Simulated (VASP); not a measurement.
Set up this calculation in VASP 6.6.1, as the native input.

* Task: single point
* Functional: PBEsol
* Dispersion: D4
* Potentials or basis: VASP PAW PBE potentials, release 64 (P)
* Cutoff: 500 eV
* k mesh: 24 × 24 × 24
* Occupations: gaussian, width 0.1 eV
* Spin: no spin polarisation
* Dipole correction: no
* Further INCAR settings: ALGO = Normal; EDIFF = 1e-06; NBANDS = 8

The structure of P lies in POSCAR:

```
P
1.0
   -1.4909764175      1.4909764175      1.4909764175
    1.4909764175     -1.4909764175      1.4909764175
    1.4909764175      1.4909764175     -1.4909764175
P
1
Direct
    0.0000000000      0.0000000000      0.0000000000
```

This isn't the form of P at room conditions, which is orthorhombic.

These files were run (other wordings do the same):

INCAR

```
SYSTEM = P
PREC = Accurate ; ENCUT = 500
EDIFF = 1E-6 ; ISMEAR = 0
SIGMA = 0.1 ; LREAL = .False.
LASPH = .True. ; NELM = 120
ALGO = Normal ; ISIF = 2
LWAVE = .False. ; LCHARG = .False.
GGA = PS ; IVDW = 13
NBANDS = 8 ; GGA_COMPAT = .False.
```

KPOINTS

```
Automatic mesh
0
Gamma
  24 24 24
  0 0 0
```

Potentials or basis: VASP PAW PBE potentials, release 64 (P).

Launch:

```bash
$ cat potpaw_PBE.64/P/POTCAR > POTCAR
$ mpirun -np 1 vasp_std > vasp.out
```

Results of the run:

```json
{"Pressure": "0.2 GPa", "Band gap on the k mesh": "zero (an odd number of electrons rules out a gap without spin polarisation)", "Dispersion energy per atom": "-0.311 eV"}
```

Caveat: the PAW data sets were made with another functional, which shifts forces and pressure a little; an odd number of electrons without spin polarisation forces a metal; a magnetic or distorted state may lie lower.

Run time: 32 s on 1 thread of Intel Xeon 8481C (shared host), peak memory 0.15 GiB.
